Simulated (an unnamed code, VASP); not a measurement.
## SnO2 in VASP and in the unnamed code

```
Sn O
1.0
    -1.79912    1.79912    5.20233
     1.79912   -1.79912    5.20233
     1.79912    1.79912   -5.20233
Sn O
2 4
Cartesian
  0.0000 1.7991 2.6012
  0.0000 0.0000 0.0000
  0.0000 0.0000 8.3511
  0.0000 1.7991 4.6547
  0.0000 0.0000 2.0535
  0.0000 1.7991 0.5476
```

Alike in both runs: functional LDA; k mesh 10 × 10 × 10; occupations gaussian, width 0.05 eV; no spin polarisation.

The unnamed code relaxed the structure, and its values are those at the end. VASP's run is a single point on that final structure, the one shown.

```csv
,VASP,unnamed code
version,VASP 6.6.1,unnamed code
potentials or method,"VASP PAW LDA potentials, release 64 (Sn_d, O)","scalar-relativistic, plane waves, PAW"
plane-wave cutoff (eV),520,520
valence electrons in the cell,52,52
```

```csv
,VASP,unnamed code,unnamed code less VASP
gap on the k mesh at the Fermi level (eV),3.23,3.21,-0.029
least direct gap on the mesh (eV),4.06,4.03,-0.032
rms of the force components (eV/Å),0.004,0.000,-0.0042
```

The unnamed code warns that its potentials were made for another functional, while VASP's fit it. LDA's correlation is that of Perdew and Zunger in VASP and of Perdew and Wang (1992) in the unnamed code. The unnamed code's warnings: stress scf threshold loose.

How long it took:

|  | VASP | unnamed code |
| --- | --- | --- |
| wall time | not given | 40 s |
| run on | 1 core | 2 threads |
| processor | AMD EPYC 9R45 (Zen 5) | Arm Neoverse V1 |
| launch command | `mpirun -np 1 vasp_std > vasp.out` | `dft run input.yaml --threads 2 --pin off --max-ram 4096MiB --backend cpu --events-out ev --progress --plain --runs-dir out` |

Each run was timed once on a shared host, so it is rough. The unnamed code's time covers its whole relaxation, of 5 steps. The unnamed code was a development build. These times show the scale of the cost.
